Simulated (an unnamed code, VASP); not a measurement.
B in VASP and in the unnamed code

```xyz
6
Lattice="-2.7108 -0.0277 -0.0401 -0.0401 -0.0090 -2.6875 -0.0553 -5.5088 -0.0179" Properties=species:S:1:pos:R:3 pbc="T T T"
B    -1.6206   -2.6328   -2.8931
B    -1.2887    0.0782   -2.7241
B    -2.8171   -4.2662   -2.6570
B    -0.0610   -1.2952   -2.4369
B    -2.8889   -5.8004   -1.3791
B    -2.5332   -2.7654   -1.5616
```

Change from the starting cell: cell x2, atoms moved at random (sigma 0.15 Å) and cell strained at random (1.5 %), then relaxed without symmetry.

Alike in both runs: task relaxation of cell and atoms; functional PBE; k mesh 8 × 8 × 4; occupations gaussian, width 0.2 eV; no spin polarisation.

```csv
,VASP,unnamed code
version,VASP 6.6.1,unnamed code
potentials or method,"VASP PAW PBE potentials, release 64 (B)","scalar-relativistic, plane waves, PAW"
plane-wave cutoff (eV),640,420
valence electrons in the cell,18,18
```

```tsv
	VASP	unnamed code	unnamed code less VASP
gap on the k mesh at the Fermi level, each at its own relaxed structure (eV)	none	none	-
relaxed volume (Å³/atom)	7.01	7.07	+0.058
relaxed length of the cell vector where the two differ most in proportion (Å)	2.886	2.954	+0.0680
```

A gap of «none» marks a metal or a gap that the smearing closes.

How long it took:

|  | VASP | unnamed code |
| --- | --- | --- |
| wall time | not given | 8.8 min |
| run on | 4 cores (one MPI rank each) | 1 thread |
| processor | Intel Xeon Platinum 8375C (Ice Lake) | Arm Neoverse N1 |
| launch command | `mpirun -np 4 vasp_std > vasp.out` | `dft run input.yaml --threads 1 --pin off --max-ram 2560MiB --backend cpu --events-out ev --progress --plain --runs-dir out` |

Each time is that of a single run on a host shared with other jobs, which can slow it. The unnamed code's time covers its whole relaxation, of 30 steps. The unnamed code was a development build. These times show the scale of the cost.
